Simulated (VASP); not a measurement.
Crystal: Sn.

```xyz
1
Lattice="0.0000 2.4111 2.4111 2.4111 0.0000 2.4111 2.4111 2.4111 0.0000" Properties=species:S:1:pos:R:3 pbc="T T T"
Sn    0.0000    0.0000    0.0000
```

This isn't the form of Sn at room conditions, which is tetragonal (white tin).

* Program: VASP 6.6.1
* Task: relaxation of cell and atoms
* Functional: BLYP
* Potentials or basis: VASP PAW PBE potentials, release 64 (Sn_d)
* Cutoff: 500 eV
* k mesh: 11 × 11 × 11
* Occupations: fermi-dirac, width 0.1 eV
* Spin: no spin polarisation

At the start: pressure 4.3 GPa; volume 28.03 Å³/atom.

Problem. Where does the relaxation end?

Solution. Over 3 steps the energy falls by 35.4 meV/atom and the volume is 30.88 Å³/atom (+10.2 %); space group Fm-3m (No. 225, to 0.1 Å) before and after.

Step by step:
```
step  energy change (eV)  largest force (eV/Å)  pressure (GPa)  volume (Å³)
   1              0.0000                0.0000            4.33        28.03
   2             -0.0350                0.0000           -0.38        31.22
   3             -0.0354                0.0000            0.01        30.88
```

Final structure:
```cif
data_structure
_symmetry_space_group_name_H-M 'P 1'
_symmetry_Int_Tables_number 1
_cell_length_a 3.5216
_cell_length_b 3.5216
_cell_length_c 3.5216
_cell_angle_alpha 60.000
_cell_angle_beta 60.000
_cell_angle_gamma 60.000
_cell_volume 30.88
loop_
_atom_site_label
_atom_site_type_symbol
_atom_site_fract_x
_atom_site_fract_y
_atom_site_fract_z
_atom_site_occupancy
Sn1 Sn 0.00000 0.00000 0.00000 1
```

Caveat: the PAW data sets were made with another functional, which shifts forces and pressure a little.

Cost: the BLYP cell relaxation behind this took 37 s of wall time on one MPI rank of Intel Xeon Platinum 8488C (Sapphire Rapids). Command: `mpirun -np 1 vasp_std > vasp.out`. The host was shared with other jobs, which can slow a run.
